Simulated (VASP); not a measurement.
The system is Mg7Te.

```
CELL_PARAMETERS angstrom
0.00000 4.27934 4.27934
4.27934 0.00000 4.27934
4.27934 4.27934 0.00000
ATOMIC_POSITIONS crystal
Mg 0.27005 0.72995 0.72995
Mg 0.72995 0.27005 0.27005
Mg 0.72995 0.27005 0.72995
Mg 0.27005 0.72995 0.27005
Mg 0.72995 0.72995 0.27005
Mg 0.27005 0.27005 0.72995
Mg 0.00000 0.00000 0.00000
Te 0.50000 0.50000 0.50000
```

The cell was generated, and may not be a known phase.

* Program: VASP 6.6.1
* Task: relaxation of cell and atoms
* Functional: PBE
* Potentials or basis: VASP PAW PBE potentials, release 64 (Mg, Te)
* Cutoff: 600 eV
* k mesh: 3 × 3 × 3
* Occupations: gaussian, width 0.2 eV
* Spin: no spin polarisation

At the start: pressure 74.4 GPa; volume 19.59 Å³/atom.

**Question.** How do energy, volume and symmetry change on relaxing?

**Answer.** Over 14 steps the energy falls by 3426.8 meV/atom and the volume is 45.09 Å³/atom (+130.1 %); space group Fm-3m (No. 225, to 0.1 Å) before and after.

The path:
| step | energy change (eV) | largest force (eV/Å) | pressure (GPa) | volume (Å³) |
| --- | --- | --- | --- | --- |
| 1 | 0.0000 | 13.8548 | 74.38 | 156.73 |
| 2 | -22.2204 | 2.9243 | 1.58 | 466.82 |
| 3 | -22.4900 | 2.9366 | 1.61 | 451.59 |
| 4 | -22.7570 | 2.9497 | 1.67 | 436.90 |
| 5 | -24.5041 | 2.6121 | 6.66 | 273.34 |
| 6 | -23.9806 | 3.1878 | 3.55 | 338.32 |
| 7 | -24.3025 | 3.0703 | 4.49 | 311.67 |
| 8 | -24.3745 | 3.0095 | 4.87 | 303.07 |
| 9 | -26.7371 | 1.2194 | 0.58 | 362.51 |
| 10 | -27.0804 | 0.6699 | -0.53 | 398.29 |
| 11 | -27.1049 | 0.5671 | -0.67 | 407.77 |
| 12 | -27.1109 | 0.5115 | -0.74 | 413.44 |
| 13 | -27.2464 | 0.4113 | -0.62 | 398.88 |
| 14 | -27.4147 | 0.0298 | 0.21 | 360.71 |

Final structure:
```cif
data_structure
_symmetry_space_group_name_H-M 'P 1'
_symmetry_Int_Tables_number 1
_cell_length_a 7.9902
_cell_length_b 7.9902
_cell_length_c 7.9902
_cell_angle_alpha 60.000
_cell_angle_beta 60.000
_cell_angle_gamma 60.000
_cell_volume 360.71
loop_
_atom_site_label
_atom_site_type_symbol
_atom_site_fract_x
_atom_site_fract_y
_atom_site_fract_z
_atom_site_occupancy
Mg1 Mg 0.24212 0.75788 0.75788 1
Mg2 Mg 0.75788 0.24212 0.24212 1
Mg3 Mg 0.75788 0.24212 0.75788 1
Mg4 Mg 0.24212 0.75788 0.24212 1
Mg5 Mg 0.75788 0.75788 0.24212 1
Mg6 Mg 0.24212 0.24212 0.75788 1
Mg7 Mg 0.00000 0.00000 0.00000 1
Te1 Te 0.50000 0.50000 0.50000 1
```

Caveat: the k points lie up to 0.32 Å⁻¹ apart in the final cell, too coarse for converged energies and pressures of a metal; the volume moved by over 15 % at a fixed basis, so the end points are rough.

Timing: the PBE cell relaxation behind this (8 atoms in its input) took 8 min of wall time on one MPI rank of Intel Xeon (Emerald Rapids). Command: `mpirun -np 1 vasp_std > vasp.out`. The host was shared, so the time is rough.
